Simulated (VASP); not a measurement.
# Ge (Fd-3m) in VASP: single point with PBEsol

Aim: the single point of Ge with PBEsol.

All numbers are computed with VASP 6.6.1; they aren't measurements. Logs are shortened: lines on timing, memory, paths and dates and some standing lists are left out, and cuts for length are marked.

### Step 1. The cell of the first run

It takes space group Fd-3m (No. 227, cubic). The conventional cell has a = 5.676 Å, b = 5.676 Å, c = 5.676 Å, α = 90.00°, β = 90.00°, γ = 90.00°. Within 3.2 Å of Ge (site symmetry -43m) lie 4 Ge at 2.46 Å.

### Step 2. Single point, PBEsol

Contents of POSCAR:

```
Ge
1.0
    0.0000000000      2.8378824611      2.8378824611
    2.8378824611      0.0000000000      2.8378824611
    2.8378824611      2.8378824611      0.0000000000
Ge
2
Direct
    0.0000000000      0.0000000000      0.0000000000
    0.2500000000      0.2500000000      0.2500000000
```

Contents of INCAR.step1:

```
SYSTEM = Ge
ALGO = Normal
EDIFF = 1E-6
ENCUT = 410
GGA = PS
GGA_COMPAT = .FALSE.
ISIF = 2
ISMEAR = 0
LASPH = .TRUE.
LCHARG = .TRUE.
LORBIT = 11
LREAL = .FALSE.
LWAVE = .FALSE.
NBANDS = 21
NEDOS = 2001
NELM = 120
PREC = Accurate
SIGMA = 0.1
```

Contents of KPOINTS.step1:

```
k-points
0
G
  12 12 12
  0 0 0
```

Contents of INCAR.step2:

```
SYSTEM = Ge
ALGO = Normal
EDIFF = 1E-6
ENCUT = 410
GGA = PS
GGA_COMPAT = .FALSE.
ICHARG = 11
ISIF = 2
ISMEAR = -5
LASPH = .TRUE.
LCHARG = .FALSE.
LORBIT = 10
LREAL = .FALSE.
LWAVE = .FALSE.
NBANDS = 21
NEDOS = 1001
NELM = 120
PREC = Accurate
SIGMA = 0.1
```

Contents of KPOINTS.step2:

```
k-points
0
G
  18 18 18
  0 0 0
```

Potentials or basis: VASP PAW PBE potentials, release 64 (Ge_d).

Started as:

```sh
$ cat potpaw_PBE.64/Ge_d/POTCAR > POTCAR
$ cp INCAR.step1 INCAR
$ cp KPOINTS.step1 KPOINTS
$ mpirun -np 1 vasp_std > vasp.out
$ cp INCAR.step2 INCAR
$ cp KPOINTS.step2 KPOINTS
$ mpirun -np 1 vasp_std > vasp.out
```

OUTCAR:

```text
SYSTEM = Ge
   EDIFF = 1E-6
   ENCUT = 410
   GGA = PS
   ICHARG = 11
   ISIF = 2
   ISMEAR = -5
   LASPH = .TRUE.
   LORBIT = 10
   LREAL = .FALSE.
   NELM = 120
   PREC = Accurate

 ion  position               nearest neighbor table
   1  0.000  0.000  0.000-   2 2.46   2 2.46   2 2.46   2 2.46
   2  0.250  0.250  0.250-   1 2.46   1 2.46   1 2.46   1 2.46

  LATTYP: Found a face centered cubic cell.
 ALAT       =     5.6757649222

  Lattice vectors:

 A1 = (   0.0000000000,   2.8378824611,   2.8378824611)
 A2 = (   2.8378824611,   0.0000000000,   2.8378824611)
 A3 = (   2.8378824611,   2.8378824611,   0.0000000000)

Analysis of symmetry for initial positions (statically):
=====================================================================
 Subroutine PRICEL returns:
 Original cell was already a primitive cell.

 Routine SETGRP: Setting up the symmetry group for a
 face centered cubic supercell.

 Subroutine GETGRP returns: Found 48 space group operations
 (whereof 24 operations were pure point group operations)
 out of a pool of 48 trial point group operations.

The static configuration has the point symmetry T_d .
 The point group associated with its full space group is O_h .

Analysis of symmetry for dynamics (positions and initial velocities):
=====================================================================
 Subroutine PRICEL returns:
 Original cell was already a primitive cell.

 Routine SETGRP: Setting up the symmetry group for a
 face centered cubic supercell.

 Subroutine GETGRP returns: Found 48 space group operations
 (whereof 24 operations were pure point group operations)
 out of a pool of 48 trial point group operations.

The dynamic configuration has the point symmetry T_d .
 The point group associated with its full space group is O_h .

 Subroutine INISYM returns: Found 48 space group operations
 (whereof 24 operations are pure point group operations),
 and found     1 'primitive' translations

----------------------------------------------------------------------------------------

                                     Primitive cell

  volume of cell :      45.7102

  direct lattice vectors                    reciprocal lattice vectors
     0.000000000  2.837882461  2.837882461    -0.176187706  0.176187706  0.176187706
     2.837882461  0.000000000  2.837882461     0.176187706 -0.176187706  0.176187706
     2.837882461  2.837882461  0.000000000     0.176187706  0.176187706 -0.176187706

  length of vectors
     4.013371865  4.013371865  4.013371865     0.305166058  0.305166058  0.305166058

  position of ions in fractional coordinates (direct lattice)
     0.000000000  0.000000000  0.000000000
     0.250000000  0.250000000  0.250000000

  ion indices of the primitive-cell ions
   primitive index   ion index
                 1           1
                 2           2

----------------------------------------------------------------------------------------

 KPOINTS: k-points

Automatic generation of k-mesh.
 Grid dimensions read from file:
 generate k-points for:   18   18   18

 Generating k-lattice:

  Cartesian coordinates                     Fractional coordinates (reciprocal lattice)
    -0.009788206  0.009788206  0.009788206     0.055555556  0.000000000  0.000000000
     0.009788206 -0.009788206  0.009788206     0.000000000  0.055555556  0.000000000
     0.009788206  0.009788206 -0.009788206     0.000000000  0.000000000  0.055555556

  Length of vectors
     0.016953670  0.016953670  0.016953670

  Shift w.r.t. Gamma in fractional coordinates (k-lattice)
     0.000000000  0.000000000  0.000000000

 TETIRR: Found    806 inequivalent tetrahedra from    34992

 Subroutine IBZKPT returns following result:
 ===========================================

 Found    195 irreducible k-points:

 Following reciprocal coordinates:
            Coordinates               Weight
  0.000000  0.000000  0.000000      1.000000
  0.055556  0.000000  0.000000      8.000000
  0.111111  0.000000  0.000000      8.000000
  0.166667  0.000000  0.000000      8.000000
  0.222222  0.000000  0.000000      8.000000
  0.277778  0.000000  0.000000      8.000000
[... 16 lines left out ...]
 -0.277778  0.055556  0.000000     24.000000
 -0.222222  0.055556  0.000000     24.000000
 [... further k-points ...]
   k-points           NKPTS =    195   k-points in BZ     NKDIM =    195   number of bands    NBANDS=     21
   number of dos      NEDOS =   1001   number of ions     NIONS =      2
   total plane-waves  NPLWV =  21952
   dimension x,y,z NGX =    28 NGY =   28 NGZ =   28
   dimension x,y,z NGXF=    56 NGYF=   56 NGZF=   56
   ions per type =               2
   NGX,Y,Z   is equivalent  to a cutoff of  11.60, 11.60, 11.60 a.u.
   NGXF,Y,Z  is equivalent  to a cutoff of  23.20, 23.20, 23.20 a.u.
 SYSTEM =  Ge
   PREC   = accura    normal or accurate (medium, high low for compatibility)
   ISTART =      0    job   : 0-new  1-cont  2-samecut
   ICHARG =     11    charge: 1-file 2-atom 10-const
   ISPIN  =      1    spin polarized calculation?
   LNONCOLLINEAR =      F non collinear calculations
   LSORBIT =      F    spin-orbit coupling
   LASPH  =      T    aspherical Exc in radial PAW
   ENCUT  =  410.0 eV  30.13 Ry    5.49 a.u.   6.63  6.63  6.63*2*pi/ulx,y,z
   NELM   =    120;   NELMIN=  2; NELMDL=  0     # of ELM steps
   EDIFF  = 0.1E-05   stopping-criterion for ELM
   LREAL  =      F    real-space projection
   EDIFFG = 0.1E-04   stopping-criterion for IOM
   NSW    =      0    number of steps for IOM
   IBRION =     -1    ionic relax: 0-MD 1-quasi-New 2-CG
   NFREE  =      0    steps in history (QN), initial steepest desc. (CG)
   ISIF   =      2    stress and relaxation
   ISYM   =      2    0-nonsym 1-usesym 2-fastsym
   POTIM  = 0.5000    time-step for ionic-motion
   TEBEG  =    0.0;   TEEND  =   0.0 temperature during run
   PSTRESS=    0.0 pullay stress
   NELECT =      28.0000    total number of electrons
   NUPDOWN=      -1.0000    fix difference up-down
   EMIN   =  10.00;   EMAX   =-10.00  energy-range for DOS
   EFERMI =   0.00;   METHOD = LEGACY
   ISMEAR =    -5;   SIGMA  =   0.10  broadening in eV -4-tet -1-fermi 0-gaus
   EFERMI_NEDOS =   21; number of points for ismear=-14 and -15
   IALGO  =     38    algorithm
   IMIX   =      4    mixing-type and parameters
     AMIX     =   0.40;   BMIX     =  1.00
     AMIX_MAG =   1.60;   BMIX_MAG =  1.00
  volume/ion in A,a.u.               =      22.86       154.23
  Fermi-wavevector in a.u.,A,eV,Ry     =   1.390347  2.627374 26.300931  1.933064
  Thomas-Fermi vector in A             =   2.514290
   LORBIT       =     10    0 simple, 1 ext, 2 COOP (PROOUT), +10 PAW based schemes
   GGA     = PS    functional components
   LHFCALC =     F    Hartree Fock is set to
   AEXX    =    0.0000 exact exchange contribution
   IVDW    =     0    specifies the selected vdW correction
   LEPSILON=     F    determine dielectric tensor
   LRPA    =     F    only Hartree local field effects (RPA)
 non-spin polarized calculation
 Fermi weights with tetrahedron method with Bloechl corrections
  energy-cutoff  :      410.00
  volume of cell :       45.71
 maximum number of plane-waves:       889

 number of electron      27.9999975 magnetization

 Free energy of the ion-electron system (eV)
  ---------------------------------------------------
  ext. energy  EPLUGINS =         0.00000000
  ---------------------------------------------------
  free energy    TOTEN  =        -9.87962391 eV

  energy without entropy =       -9.87962391  energy(sigma->0) =       -9.87962391

 E-fermi :   4.7646     XC(G=0): -10.0839

 val. band max:        4.7621086490   @ k =   0.0000   0.0000   0.0000
 cond. band min:       4.7621101634   @ k =   0.0000   0.0000   0.0000
 fundamental gap:      0.0000015143
 Fermi energy:         4.7645612217

 k-point     1 :       0.0000    0.0000    0.0000
  band No.  band energies     occupation
      1     -19.9773      2.00000
      2     -19.9773      2.00000
      3     -19.9773      2.00000
      4     -19.9413      2.00000
      5     -19.9413      2.00000
      6     -19.7353      2.00000
[... 13 lines left out ...]
     20      14.2239      0.00000
     21      14.2239      0.00000

 k-point     2 :       0.0556    0.0000    0.0000
  band No.  band energies     occupation
      1     -19.9796      2.00000
      2     -19.9796      2.00000
      3     -19.9770      2.00000
      4     -19.9386      2.00000
      5     -19.9386      2.00000
      6     -19.7386      2.00000
[... 13 lines left out ...]
     20      13.8834      0.00000
     21      13.8834      0.00000

 k-point     3 :       0.1111    0.0000    0.0000
  band No.  band energies     occupation
      1     -19.9841      2.00000
      2     -19.9841      2.00000
      3     -19.9756      2.00000
      4     -19.9321      2.00000
      5     -19.9321      2.00000
      6     -19.7450      2.00000
[... 13 lines left out ...]
     20      13.3955      0.00000
     21      13.3955      0.00000
[... 457 lines left out ...]
 k-point    23 :      -0.2778    0.0556    0.0000
  band No.  band energies     occupation
      1     -20.0005      2.00000
      2     -19.9974      2.00000
      3     -19.9644      2.00000
      4     -19.9109      2.00000
      5     -19.9027      2.00000
      6     -19.7709      2.00000
[... 13 lines left out ...]
     20      12.8130      0.00000
     21      14.0867      0.00000

 k-point    24 :      -0.2222    0.0556    0.0000
  band No.  band energies     occupation
      1     -19.9977      2.00000
      2     -19.9936      2.00000
      3     -19.9684      2.00000
      4     -19.9167      2.00000
      5     -19.9088      2.00000
      6     -19.7668      2.00000
[... 13 lines left out ...]
     20      12.7276      0.00000
     21      13.6682      0.00000

 [... further k-points ...]

------------------------ aborting loop because EDIFF is reached ----------------------------------------

  FORCE on cell =-STRESS in cart. coord.  units (eV):
  Direction    XX          YY          ZZ          XY          YZ          ZX
  --------------------------------------------------------------------------------------
  -------------------------------------------------------------------------------------
  Total       -0.1050474     -0.1050474     -0.1050474      0.0000000     -0.0000000      0.0000000
  in kB       -3.6819914     -3.6819914     -3.6819914      0.0000000     -0.0000000      0.0000000
  external PRESSURE =      -3.6819914 kB  Pullay stress =       0.0000000 kB

 VOLUME and BASIS-vectors are now :
 -----------------------------------------------------------------------------
  energy-cutoff  :      410.00
  volume of cell :       45.71
      direct lattice vectors                 reciprocal lattice vectors
     0.000000000  2.837882461  2.837882461    -0.176187706  0.176187706  0.176187706
     2.837882461  0.000000000  2.837882461     0.176187706 -0.176187706  0.176187706
     2.837882461  2.837882461  0.000000000     0.176187706  0.176187706 -0.176187706

 POSITION                                       TOTAL-FORCE (eV/Angst)
 -----------------------------------------------------------------------------------
      0.00000      0.00000      0.00000         0.000000      0.000000      0.000000
      1.41894      1.41894      1.41894        -0.000000     -0.000000     -0.000000
 -----------------------------------------------------------------------------------
    total drift:                                0.000000      0.000000      0.000000

  FREE ENERGIE OF THE ION-ELECTRON SYSTEM (eV)
  ---------------------------------------------------
  free  energy   TOTEN  =        -9.8796239069 eV

  energy  without entropy=       -9.8796239069  energy(sigma->0) =       -9.87962391

 total charge

# of ion       s       p       d       tot
------------------------------------------
    1        1.130   1.249  10.023  12.401
    2        1.130   1.249  10.023  12.401
--------------------------------------------------
tot          2.260   2.497  20.045  24.803
```

It took 1.7 min on 1 thread of Intel Xeon (Emerald Rapids), shared host; peak memory 0.22 GiB.

What came out:

```
Valence electrons inside the program's atomic spheres : Ge 12.40
```

Caveat: the PAW data sets were made with another functional, which shifts forces and pressure a little.
